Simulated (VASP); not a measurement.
Here is a VASP 6.6.1 calculation.

Contents of INCAR:

```
ALGO = Normal ; EDIFF = 1E-7
ENCUT = 520 ; GGA = PE
ISIF = 2 ; ISMEAR = -1
LASPH = True ; LCHARG = False
LREAL = Auto ; LWAVE = False
NBANDS = 57 ; NELM = 100
PREC = Accurate ; SIGMA = 0.05
```

Contents of KPOINTS:

```
k-points
0
Gamma
  2 3 3
```

POSCAR

```
Li3Si3Ag2
1.0
    7.2689350000     -0.8845160000      0.3070170000
   -0.1045920000      5.6719310000     -0.0291470000
   -0.3278480000      0.6023700000      5.5321930000
Si Ag Li
6 4 6
Direct
    0.4971370102      0.9821568844      0.5381269983
    0.8034599381      0.6055693437      0.0861507669
    0.7914644694      0.8475909865      0.5228537196
    0.4927985000      0.4102014062      0.1584193869
    0.1746530722      0.6923333789      0.0248904871
    0.7758011215      0.2886239660      0.4124263904
    0.2465729562      0.6804513707      0.4926216469
    0.9557672561      0.9842010182      0.0917910332
    0.1957550330      0.3442279742      0.8674023285
    0.2301058548      0.1554160422      0.3355250806
    0.7589654840      0.2421368568      0.8635715090
    0.9567491396      0.5338521614      0.6695042885
    0.5025645028      0.3469680544      0.6353329018
    0.5028435341      0.9339854642      0.0802248513
    0.0871959504      1.0060311175      0.6931074440
    0.5526035120      0.6903147910      0.7867536315
```

Potentials or basis: VASP PAW PBE potentials, release 64 (Si, Ag, Li_sv).

The run is started by

```bash
$ cat potpaw_PBE.64/Si/POTCAR potpaw_PBE.64/Ag/POTCAR potpaw_PBE.64/Li_sv/POTCAR > POTCAR
$ mpirun -np 1 vasp_std > vasp.out
```

(1) What does it give for the band gap on the k mesh?

(2) Estimate the largest force.

Answers

(1) zero (bands 43 and 44 overlap by 0.54 eV).

(2) 1.676 eV/Å.

Caveat: the k points lie up to 0.43 Å⁻¹ apart, too coarse for converged energies and pressures of a metal.

The PBE single point behind this (16 atoms in its input) took 1.7 min (wall time) on one MPI rank of Intel Xeon 6975P-C (Granite Rapids). The host was shared, so the time is rough.
